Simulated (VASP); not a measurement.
# Ga16As16H (a cell with a defect) in VASP: a series of runs, part 3 of 3

VASP 6.6.1.

**4. Single point, LDA**

The input, INCAR:

```
PREC = Accurate
ENCUT = 400
EDIFF = 1E-6
ISMEAR = -1
SIGMA = 0.01
LREAL = Auto
LASPH = T
NELM = 120
ALGO = Normal
ISIF = 2
LWAVE = F
LCHARG = T
LELF = T
LVHAR = T
NBANDS = 166
NELECT = 290.0
GGA_COMPAT = F
```

The input, KPOINTS:

```
Automatic mesh
0
Gamma
  1 1 1
  0.25 0.25 0.25
```

The input, POSCAR:

```
Ga16As16H
1.0
   -5.6649742000      5.6649742000     -5.6649742000
    5.6649742000      5.6649742000      5.6649742000
    5.6649742000     -5.6649742000     -5.6649742000
Ga As H
16 16 1
Direct
    0.0010691100     -0.0017713200      0.0020166400
   -0.0129963800      0.2355728000      0.7423396700
    0.0008094600      0.4980900300      0.5018805300
    0.0149167300      0.7495261200      0.2562956500
    0.2565109200      0.0039000900      0.7563465900
    0.2524730500      0.2507333800      0.5052502900
    0.2492808000      0.4926604700      0.2461673100
    0.2504035500      0.7414927100     -0.0027646900
    0.5009474700     -0.0033978200      0.4965165900
    0.5009542200      0.2416440900      0.2487242300
    0.5009470200      0.5273151800      0.0201829400
    0.5009603800      0.7472623800      0.7426887500
    0.7514797500     -0.0079771800      0.2477751400
    0.7454020000      0.2483656700      0.0007963800
    0.7494116400      0.4992029100      0.7537304100
    0.7526200300      0.7443375400      0.4978391900
   -0.0009488400     -0.0065241200      0.7490916800
   -0.0020322800      0.2455706000      0.4991889100
    0.0028550000      0.4953801800      0.2509949300
    0.0039061700      0.7485546400      0.0021702200
    0.2566826400      0.0006294500      0.5041003700
    0.2539150400      0.2467766500      0.2531708800
    0.2327113600      0.4838905600     -0.0114287600
    0.2533895200      0.7493671500      0.7495743900
    0.5009388600     -0.0107501200      0.2447741200
    0.5009520600      0.2615373100      0.0059410500
    0.5009367900      0.5037482300      0.7584142700
    0.5009493200      0.7452180100      0.4911503200
    0.7484997500     -0.0030607500     -0.0028661900
    0.7452331700      0.2449029800      0.7483733800
    0.7479718500      0.4938095100      0.5002087800
    0.7692008700      0.7521138600      0.2568039100
    0.5009662300      0.7247957300      0.1729647300
```

Potentials or basis: VASP PAW LDA potentials, release 64 (Ga_d, As, H).

The run is started by

```bash
$ cat potpaw_LDA.64/Ga_d/POTCAR potpaw_LDA.64/As/POTCAR potpaw_LDA.64/H/POTCAR > POTCAR
$ mpirun -np 1 vasp_std > vasp.out
```

OUTCAR:

```text
PREC = Accurate
   ENCUT = 400
   EDIFF = 1E-6
   ISMEAR = -1
   LREAL = Auto
   LASPH = T
   NELM = 120
   ISIF = 2
   NELECT = 290.0

 ion  position               nearest neighbor table
   1  0.001  0.998  0.002-  29 2.46  20 2.46  17 2.46  22 2.46
   2  0.987  0.236  0.742-  23 2.42  30 2.42  17 2.44  18 2.46
   3  0.001  0.498  0.502-  24 2.46  18 2.46  19 2.46  31 2.46
   4  0.015  0.750  0.256-  32 2.42  21 2.42  19 2.44  20 2.46
   5  0.257  0.004  0.756-  26 2.46  21 2.47  24 2.47  17 2.47
   6  0.252  0.251  0.505-  18 2.46  21 2.46  22 2.47  27 2.47
[... 24 lines left out ...]
  31  0.748  0.494  0.500-  16 2.45  10 2.46   3 2.46  15 2.47
  32  0.769  0.752  0.257-  11 2.41   4 2.42  13 2.45  16 2.45
  33  0.501  0.725  0.173-

  LATTYP: Found a body centered cubic cell.
 ALAT       =    11.3299484000

  Lattice vectors:

 A1 = (  -5.6649742000,   5.6649742000,  -5.6649742000)
 A2 = (   5.6649742000,   5.6649742000,   5.6649742000)
 A3 = (   5.6649742000,  -5.6649742000,  -5.6649742000)

Analysis of symmetry for initial positions (statically):
=====================================================================
 Subroutine PRICEL returns:
 Original cell was already a primitive cell.

 Routine SETGRP: Setting up the symmetry group for a
 body centered cubic supercell.

 Subroutine GETGRP returns: Found  1 space group operations
 (whereof  1 operations were pure point group operations)
 out of a pool of 48 trial point group operations.

The static configuration has the point symmetry C_1 .

Analysis of symmetry for dynamics (positions and initial velocities):
=====================================================================
 Subroutine PRICEL returns:
 Original cell was already a primitive cell.

 Routine SETGRP: Setting up the symmetry group for a
 body centered cubic supercell.

[... 164 lines left out ...]
  Fermi-wavevector in a.u.,A,eV,Ry     =   1.205007  2.277133 19.756228  1.452042
  Thomas-Fermi vector in A             =   2.340716
   LORBIT       =      0    0 simple, 1 ext, 2 COOP (PROOUT), +10 PAW based schemes
   GGA     = CA    functional components
   LHFCALC =     F    Hartree Fock is set to
   AEXX    =    0.0000 exact exchange contribution
   IVDW    =     0    specifies the selected vdW correction
   LEPSILON=     F    determine dielectric tensor
   LRPA    =     F    only Hartree local field effects (RPA)
 non-spin polarized calculation
  energy-cutoff  :      400.00
  volume of cell :      727.20
 maximum number of plane-waves:     13172
 NGX is ok and might be reduce to    64
   NGX = 31   NGY = 31   NGZ = 31

 number of electron     290.0000003 magnetization

 Free energy of the ion-electron system (eV)
  ---------------------------------------------------
  ext. energy  EPLUGINS =         0.00000000
  ---------------------------------------------------
  free energy    TOTEN  =      -148.86064764 eV

  energy without entropy =     -148.86064764  energy(sigma->0) =     -148.86064764

 E-fermi :   4.2566     XC(G=0):  -9.9287

 val. band max:        4.0093831648   @ k =   0.2500   0.2500   0.2500
 cond. band min:       5.0251553569   @ k =   0.2500   0.2500   0.2500
 fundamental gap:      1.0157721921
 Fermi energy:         4.2566007997

 k-point     1 :       0.2500    0.2500    0.2500
  band No.  band energies     occupation
      1     -11.2794      2.00000
      2     -11.2759      2.00000
      3     -11.2756      2.00000
      4     -11.2735      2.00000
      5     -11.2718      2.00000
      6     -11.2655      2.00000
[... 149 lines left out ...]
    156       5.8601      0.00000
    157       5.8604      0.00000
 [bands above 157 left out]

------------------------ aborting loop because EDIFF is reached ----------------------------------------

  FORCE on cell =-STRESS in cart. coord.  units (eV):
  Direction    XX          YY          ZZ          XY          YZ          ZX
  --------------------------------------------------------------------------------------
  -------------------------------------------------------------------------------------
  Total       -0.2851538      3.5031632      3.4980265      0.8256292     -2.9399318      0.8311138
  in kB       -0.6282550      7.7182199      7.7069026      1.8190382     -6.4773004      1.8311220
  external PRESSURE =       4.9322892 kB  Pullay stress =       0.0000000 kB

 VOLUME and BASIS-vectors are now :
 -----------------------------------------------------------------------------
  energy-cutoff  :      400.00
  volume of cell :      727.20
      direct lattice vectors                 reciprocal lattice vectors
    -5.664974200  5.664974200 -5.664974200     0.000000000  0.088261655 -0.088261655
     5.664974200  5.664974200  5.664974200     0.088261655  0.088261655  0.000000000
     5.664974200 -5.664974200 -5.664974200     0.088261655  0.000000000 -0.088261655

 POSITION                                       TOTAL-FORCE (eV/Angst)
 -----------------------------------------------------------------------------------
      5.66031      5.64957      5.63746        -0.013400     -0.000438      0.001252
     -0.05150      2.72053     -8.46217         0.014810     -0.004304     -0.004698
      5.66022     -0.01689     -0.02606        -0.013187      0.000330     -0.000128
      5.61345      2.87864      2.70963         0.015354     -0.004591     -0.003914
      2.85365     -2.80946     -5.71572        -0.009944     -0.000755      0.014003
      2.85237     -0.01158     -2.87209        -0.008137     -0.004550      0.009254
[... 25 lines left out ...]
      1.35799      7.16342     -1.55158         0.062384     -0.061348      0.090511
      2.24783      5.96407      0.28815        -0.008468      0.000784      0.001493
 -----------------------------------------------------------------------------------
    total drift:                               -0.017055     -0.033043     -0.046871

  FREE ENERGIE OF THE ION-ELECTRON SYSTEM (eV)
  ---------------------------------------------------
  free  energy   TOTEN  =      -148.8606476410 eV

  energy  without entropy=     -148.8606476410  energy(sigma->0) =     -148.86064764
```

It took 7.7 min on 1 thread of Intel Xeon 8259CL, shared host; peak memory 0.43 GiB.

Results:

```yaml
Free_energy: -148.8606 eV
Largest_force: 0.133 eV/Å
```

Forces on the atoms (eV/Å):
```
Ga  -0.013  0.000  0.001
Ga   0.015 -0.004 -0.005
Ga  -0.013  0.000  0.000
Ga   0.015 -0.005 -0.004
Ga  -0.010 -0.001  0.014
Ga  -0.008 -0.005  0.009
Ga   0.014 -0.003 -0.001
Ga   0.009  0.008 -0.011
Ga   0.009 -0.007 -0.008
Ga   0.046  0.014  0.016
Ga  -0.045 -0.005 -0.004
Ga   0.025 -0.019 -0.017
Ga   0.008 -0.012  0.008
Ga  -0.011  0.014 -0.001
Ga  -0.008  0.009 -0.004
Ga   0.014 -0.001 -0.002
As   0.011  0.001  0.023
As   0.009 -0.018 -0.001
As   0.011  0.026  0.000
As   0.004 -0.002 -0.017
As  -0.036 -0.013  0.007
As  -0.016  0.019 -0.009
As   0.060  0.099 -0.064
As  -0.016  0.005 -0.011
As  -0.058 -0.033 -0.033
As  -0.010 -0.035 -0.034
As   0.024  0.025  0.027
As  -0.018  0.011  0.017
As  -0.016 -0.010  0.004
As  -0.036  0.010 -0.010
As  -0.015 -0.008  0.020
As   0.062 -0.061  0.091
H   -0.008  0.001  0.001
```

Caveat: the k points lie up to 0.78 Å⁻¹ apart; the cell carries a net charge on a neutralising background, which shifts energy and pressure; the cell is charged against a uniform background, so pressure and absolute levels hang on convention.
